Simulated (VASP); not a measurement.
# Ta in VASP: notebook

Ta is run at these levels: PBEsol; tasks: single point.

Program: VASP 6.6.1. These are calculated values, not measurements. Logs are shortened: lines on timing, memory, paths and dates and some standing lists are left out, and cuts for length are marked.

**1. The cell of the first run**

The structure is tetragonal, space group I4/mmm (No. 139). Conventional cell: a = 3.303 Å, b = 3.303 Å, c = 3.237 Å, α = 90.00°, β = 90.00°, γ = 90.00°. Ta (site symmetry 4/mmm) has 14 Ta at 2.84 to 3.30 Å within 3.7 Å.

**2. Single point, PBEsol (zz strain of -2 %)**

Input file INCAR:

```
ALGO     = Normal         # electronic algorithm
EDIFF    = 1E-6           # SCF threshold, eV
ENCUT    = 500            # plane-wave cutoff, eV
GGA      = PS             # functional
GGA_COMPAT= F            
ISIF     = 2              # what is computed and relaxed
ISMEAR   = -1             # smearing method
LASPH    = T              # aspherical terms in the spheres
LCHARG   = F              # write CHGCAR
LREAL    = F              # projectors in reciprocal space
LWAVE    = F              # write WAVECAR
NBANDS   = 12             # bands
NELM     = 120            # most SCF steps
PREC     = Accurate       # precision mode
SIGMA    = 0.05           # smearing width, eV
```

Input file KPOINTS:

```
k-points
0
Gamma
  15 15 15
```

Input file POSCAR:

```
Ta
1.0
   -1.6512800000      1.6512800000      1.6182544000
    1.6512800000     -1.6512800000      1.6182544000
    1.6512800000      1.6512800000     -1.6182544000
Ta
1
Direct
    0.0000000000      0.0000000000      0.0000000000
```

Potentials or basis: VASP PAW PBE potentials, release 64 (Ta_pv).

The run is started by

```bash
$ cat potpaw_PBE.64/Ta_pv/POTCAR > POTCAR
$ mpirun -np 1 vasp_std > vasp.out
```

OUTCAR:

```text
EDIFF = 1E-6
   ENCUT = 500
   GGA = PS
   ISIF = 2
   ISMEAR = -1
   LASPH = T
   LREAL = F
   NELM = 120
   PREC = Accurate

 ion  position               nearest neighbor table
   1  0.000  0.000  0.000-

  LATTYP: Found a body centered tetragonal cell.
 ALAT       =     3.3025600000
 C/A-ratio  =     0.9800000000

  Lattice vectors:

 A1 = (  -1.6512800000,   1.6512800000,   1.6182544000)
 A2 = (   1.6512800000,  -1.6512800000,   1.6182544000)
 A3 = (   1.6512800000,   1.6512800000,  -1.6182544000)

Analysis of symmetry for initial positions (statically):
=====================================================================
 Subroutine PRICEL returns:
 Original cell was already a primitive cell.

 Routine SETGRP: Setting up the symmetry group for a
 body centered tetragonal supercell.

 Subroutine GETGRP returns: Found 16 space group operations
 (whereof 16 operations were pure point group operations)
 out of a pool of 16 trial point group operations.

The static configuration has the point symmetry D_4h.

Analysis of symmetry for dynamics (positions and initial velocities):
=====================================================================
 Subroutine PRICEL returns:
 Original cell was already a primitive cell.

 Routine SETGRP: Setting up the symmetry group for a
 body centered tetragonal supercell.

 Subroutine GETGRP returns: Found 16 space group operations
 (whereof 16 operations were pure point group operations)
 out of a pool of 16 trial point group operations.

The dynamic configuration has the point symmetry D_4h.

 Subroutine INISYM returns: Found 16 space group operations
 (whereof 16 operations are pure point group operations),
 and found     1 'primitive' translations

----------------------------------------------------------------------------------------

                                     Primitive cell

  volume of cell :      17.6501

  direct lattice vectors                    reciprocal lattice vectors
    -1.651280000  1.651280000  1.618254400     0.000000000  0.302795407  0.308974905
     1.651280000 -1.651280000  1.618254400     0.302795407  0.000000000  0.308974905
     1.651280000  1.651280000 -1.618254400     0.302795407  0.302795407  0.000000000

  length of vectors
     2.841161484  2.841161484  2.841161484     0.432609004  0.432609004  0.428217371

  position of ions in fractional coordinates (direct lattice)
     0.000000000  0.000000000  0.000000000

  ion indices of the primitive-cell ions
   primitive index   ion index
                 1           1
[... 80 lines left out ...]
   POTIM  = 0.5000    time-step for ionic-motion
   TEBEG  =    0.0;   TEEND  =   0.0 temperature during run
   PSTRESS=    0.0 pullay stress
   NELECT =      11.0000    total number of electrons
   NUPDOWN=      -1.0000    fix difference up-down
   EMIN   =  10.00;   EMAX   =-10.00  energy-range for DOS
   EFERMI =   0.00;   METHOD = LEGACY
   ISMEAR =    -1;   SIGMA  =   0.05  broadening in eV -4-tet -1-fermi 0-gaus
   EFERMI_NEDOS =   21; number of points for ismear=-14 and -15
   IALGO  =     38    algorithm
   IMIX   =      4    mixing-type and parameters
     AMIX     =   0.40;   BMIX     =  1.00
     AMIX_MAG =   1.60;   BMIX_MAG =  1.00
  volume/ion in A,a.u.               =      17.65       119.11
  Fermi-wavevector in a.u.,A,eV,Ry     =   1.398373  2.642542 26.605466  1.955447
  Thomas-Fermi vector in A             =   2.521537
   LORBIT       =      0    0 simple, 1 ext, 2 COOP (PROOUT), +10 PAW based schemes
   GGA     = PS    functional components
   LHFCALC =     F    Hartree Fock is set to
   AEXX    =    0.0000 exact exchange contribution
   IVDW    =     0    specifies the selected vdW correction
   LEPSILON=     F    determine dielectric tensor
   LRPA    =     F    only Hartree local field effects (RPA)
 non-spin polarized calculation
  energy-cutoff  :      500.00
  volume of cell :       17.65
 maximum number of plane-waves:       466
 NGX is ok and might be reduce to    24

 number of electron      11.0000001 magnetization

 Free energy of the ion-electron system (eV)
  ---------------------------------------------------
  ext. energy  EPLUGINS =         0.00000000
  ---------------------------------------------------
  free energy    TOTEN  =       -12.55419219 eV

  energy without entropy =      -12.54456349  energy(sigma->0) =      -12.54937784

 E-fermi :   5.4868     XC(G=0): -12.8321

 val. band max:        5.4774050356   @ k =   0.0667   0.0667   0.0667
 cond. band min:       5.4892132886   @ k =   0.4000   0.3333   0.1333
 fundamental gap:      0.0118082530
 Fermi energy:         5.4868273650

 k-point     1 :       0.0000    0.0000    0.0000
  band No.  band energies     occupation
      1     -27.4582      2.00000
      2     -27.4582      2.00000
      3     -27.4526      2.00000
      4      -2.5220      2.00000
      5       6.0334      0.00004
      6       6.2989      0.00000
      7       6.2989      0.00000
      8       9.3603      0.00000
      9       9.7286      0.00000
     10      20.5009      0.00000
     11      20.5009      0.00000
     12      20.8772      0.00000
[... 331 lines left out ...]
 k-point    24 :       0.2000    0.1333    0.0000
  band No.  band energies     occupation
      1     -28.2369      2.00000
      2     -27.7041      2.00000
      3     -27.5332      2.00000
      4       0.5621      2.00000
      5       4.6767      2.00000
      6       4.9128      1.99998
      7       8.6282      0.00000
      8       9.9337      0.00000
      9      10.3059      0.00000
     10      20.1985      0.00000
     11      20.8951      0.00000
     12      22.2708      0.00000

 [... further k-points ...]

------------------------ aborting loop because EDIFF is reached ----------------------------------------

  FORCE on cell =-STRESS in cart. coord.  units (eV):
  Direction    XX          YY          ZZ          XY          YZ          ZX
  --------------------------------------------------------------------------------------
  -------------------------------------------------------------------------------------
  Total       -0.0692543     -0.0692543      0.2052766      0.0000000      0.0000000      0.0000000
  in kB       -6.2864989     -6.2864989     18.6338163      0.0000000      0.0000000      0.0000000
  external PRESSURE =       2.0202729 kB  Pullay stress =       0.0000000 kB

 VOLUME and BASIS-vectors are now :
 -----------------------------------------------------------------------------
  energy-cutoff  :      500.00
  volume of cell :       17.65
      direct lattice vectors                 reciprocal lattice vectors
    -1.651280000  1.651280000  1.618254400     0.000000000  0.302795407  0.308974905
     1.651280000 -1.651280000  1.618254400     0.302795407  0.000000000  0.308974905
     1.651280000  1.651280000 -1.618254400     0.302795407  0.302795407  0.000000000

 POSITION                                       TOTAL-FORCE (eV/Angst)
 -----------------------------------------------------------------------------------
      0.00000      0.00000      0.00000         0.000000      0.000000      0.000000
 -----------------------------------------------------------------------------------
    total drift:                                0.000000      0.000000      0.000000

  FREE ENERGIE OF THE ION-ELECTRON SYSTEM (eV)
  ---------------------------------------------------
  free  energy   TOTEN  =       -12.5541921924 eV

  energy  without entropy=      -12.5445634863  energy(sigma->0) =      -12.54937784
```

Wall time 25 s (1 thread of Intel Xeon (Emerald Rapids), shared host); peak memory 0.18 GiB.

What came out:

* Free energy: -12.5542 eV
* Pressure: 0.2 GPa
* Band gap on the k mesh: zero (an odd number of electrons rules out a gap without spin polarisation)

Caveat: the cell differs from its parent crystal (zz strain of -2 %); the PAW data sets were made with another functional, which shifts forces and pressure a little; spin-orbit coupling is left out, which moves the levels of the heavy elements.

**3. Single point, PBEsol (equal xy, yz and zx shear strains of +1 %)**

Input file INCAR:

```
SYSTEM = Ta
PREC = Accurate ; ENCUT = 500
EDIFF = 1E-6 ; ISMEAR = -1
SIGMA = 0.05 ; LREAL = .False.
LASPH = .True. ; NELM = 120
ALGO = Normal ; ISIF = 2
LWAVE = .False. ; LCHARG = .False.
GGA = PS ; NBANDS = 12
GGA_COMPAT = .False.
```

Input file KPOINTS:

```
regular mesh
0
Gamma
  15 15 15
  0 0 0
```

Input file POSCAR:

```
Ta
1.0
   -1.6347672000      1.6512800000      1.6512800000
    1.6512800000     -1.6347672000      1.6512800000
    1.6512800000      1.6512800000     -1.6347672000
Ta
1
Direct
    0.0000000000      0.0000000000      0.0000000000
```

Potentials or basis: VASP PAW PBE potentials, release 64 (Ta_pv).

The run is started by

```bash
$ cat potpaw_PBE.64/Ta_pv/POTCAR > POTCAR
$ mpirun -np 1 vasp_std > vasp.out
```

Wall time 54 s (1 thread of Intel Xeon 8481C, shared host); peak memory 0.19 GiB.

The run converged. Its results:

| Item | Value |
| --- | --- |
| Free energy | -12.5507 eV |
| Pressure | -3.9 GPa |
| Band gap on the k mesh | zero (an odd number of electrons rules out a gap without spin polarisation) |

Stress tensor (GPa, compression positive):
```
-3.86 -0.72 -0.72
-0.72 -3.86 -0.72
-0.72 -0.72 -3.86
```

Levels at points of the mesh, in eV from the Fermi level:
```csv
k point,band 2,band 3,band 4,band 5,band 6,band 7,band 8,band 9,band 10,band 11
"(0.00, 0.00, 0.00)",-33.01,-33.01,-7.93,0.64,0.64,0.89,4.00,4.00,14.67,14.95
```

Caveat: the cell differs from its parent crystal (equal xy, yz and zx shear strains of +1 %); the cell stands under tension; the PAW data sets were made with another functional, which shifts forces and pressure a little; spin-orbit coupling is left out, which moves the levels of the heavy elements.
